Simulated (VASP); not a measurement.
A run of VASP 6.6.1:

Contents of INCAR:

```
SYSTEM = MnSb
ALGO = Normal
EDIFF = 1E-6
ENCUT = 520
GGA = PE
ISIF = 2
ISMEAR = 0
ISPIN = 2
LASPH = .TRUE.
LCHARG = .FALSE.
LMAXMIX = 4
LORBIT = 11
LREAL = .FALSE.
LWAVE = .FALSE.
MAGMOM = 3.77 3.77 0 0
NBANDS = 30
NELM = 150
PREC = Accurate
SIGMA = 0.05
```

The input KPOINTS:

```
k-points
0
G
  8 8 6
  0 0 0
```

File POSCAR:

```
MnSb
1.0
    4.1299975144      0.0000000000      0.0000000000
   -2.0649987572      3.5766827650      0.0000000000
    0.0000000000      0.0000000000      5.7999994997
Mn Sb
2 2
Direct
    0.0000000000      0.0000000000      0.0000000000
    0.0000000000      0.0000000000      0.5000000000
    0.3333333333      0.6666666667      0.2500000000
    0.6666666667      0.3333333333      0.7500000000
```

Potentials or basis: VASP PAW PBE potentials, release 64 (Mn_pv, Sb).

Run with:

```console
$ cat potpaw_PBE.64/Mn_pv/POTCAR potpaw_PBE.64/Sb/POTCAR > POTCAR
$ mpirun -np 1 vasp_std > vasp.out
```

Hardware: 1 thread of Intel Xeon 8259CL, on a shared host.

Estimate the wall time of this run.

Run time: 4.9 min on 1 thread of Intel Xeon 8259CL (shared host), peak memory 0.34 GiB. Counts: scf iterations 15, k points 40.
